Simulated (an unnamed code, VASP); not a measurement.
Two plane-wave programs on CaScSi3

INCAR

```
SYSTEM = CaScSi3
PREC     = Accurate       ! precision mode
ENCUT    = 600            ! plane-wave cutoff, eV
EDIFF    = 1E-6           ! SCF threshold, eV
ISMEAR   = 0              ! smearing method
SIGMA    = 0.1            ! smearing width, eV
LREAL    = .False.        ! projectors in reciprocal space
LASPH    = .True.         ! aspherical terms in the spheres
NELM     = 100            ! most SCF steps
ALGO     = Normal         ! electronic algorithm
ISIF     = 3              ! what is computed and relaxed
LWAVE    = .False.        ! write WAVECAR
LCHARG   = .False.        ! write CHGCAR
GGA      = PE             ! functional
IBRION   = 2              ! ionic algorithm
NSW      = 100            ! ionic steps
EDIFFG   = -0.01          ! ionic threshold
```

KPOINTS

```
regular mesh
0
Gamma
  8 8 8
  0 0 0
```

The input POSCAR:

```
CaScSi3
1.0
    4.9848263698      0.0000000000      0.0000000000
    0.0000000000      4.9848263698      0.0000000000
    0.0000000000      0.0000000000      4.9848263698
Ca Sc Si
1 1 3
Direct
    0.0000000000      0.0000000000      0.0000000000
    0.5000000000      0.5000000000      0.5000000000
    0.0000000000      0.5000000000      0.5000000000
    0.5000000000      0.0000000000      0.5000000000
    0.5000000000      0.5000000000      0.0000000000
```

Input for the unnamed code:

```yaml
crystal:
  lattice:
    - [4.9848263698, 0.0, 0.0]
    - [0.0, 4.9848263698, 0.0]
    - [0.0, 0.0, 4.9848263698]
  atoms:
    - { symbol: Ca, position: [0.0, 0.0, 0.0] }
    - { symbol: Sc, position: [0.5, 0.5, 0.5] }
    - { symbol: Si, position: [0.0, 0.5, 0.5] }
    - { symbol: Si, position: [0.5, 0.0, 0.5] }
    - { symbol: Si, position: [0.5, 0.5, 0.0] }
basis:
  ecutwfc: 420
kpoints:
  mp_grid: { grid: [8, 8, 8] }
hamiltonian:
  xc: pbe
scf:
  occupations: { method: gaussian, width: 0.1 }
output:
  forces: true
  stress: true
  eigenvalues: true
  write_density: true
  write_potential: true
  elf: true
  volumetric_format: npy
relax:
  adjacent_minimum: "off"
  f_tol: 0.01
  max_steps: 80
  cell: { stress_tol: 0.05 }
```

Change from the starting cell: species swapped into the Ca3PbO type (Pm-3m, No. 221).

Alike in both runs: task relaxation of cell and atoms; functional PBE; k mesh 8 × 8 × 8; occupations gaussian, width 0.1 eV; no spin polarisation.

|  | VASP | unnamed code |
| --- | --- | --- |
| version | VASP 6.6.1 | unnamed code |
| potentials or method | VASP PAW PBE potentials, release 64 (Ca_sv, Sc_sv, Si) | scalar-relativistic, plane waves, PAW |
| plane-wave cutoff (eV) | 600 | 420 |
| valence electrons in the cell | 33 | 33 |

```csv
,VASP,unnamed code,unnamed code less VASP
"gap on the k mesh at the Fermi level, each at its own relaxed structure (eV)",none,none,-
relaxed volume (Å³/atom),24.77,24.77,0.000
relaxed length of the cell vector where the two differ most in proportion (Å),4.985,4.985,0.0000
```

A gap of «none» marks a metal or a gap that the smearing closes.

Noted on VASP's run: the relaxation stopped at its first step, so nothing moved.

Cost of the runs:

- unnamed code: 15 s of wall time on 1 thread of an Arm Neoverse V1, started by `dft run input.yaml --threads 1 --pin off --max-ram 2048MiB --backend cpu --events-out ev --progress --plain --runs-dir out`.

Each time is that of a single run on a host shared with other jobs, which can slow it. The unnamed code's time covers its whole relaxation, of 2 steps. The unnamed code was a development build.
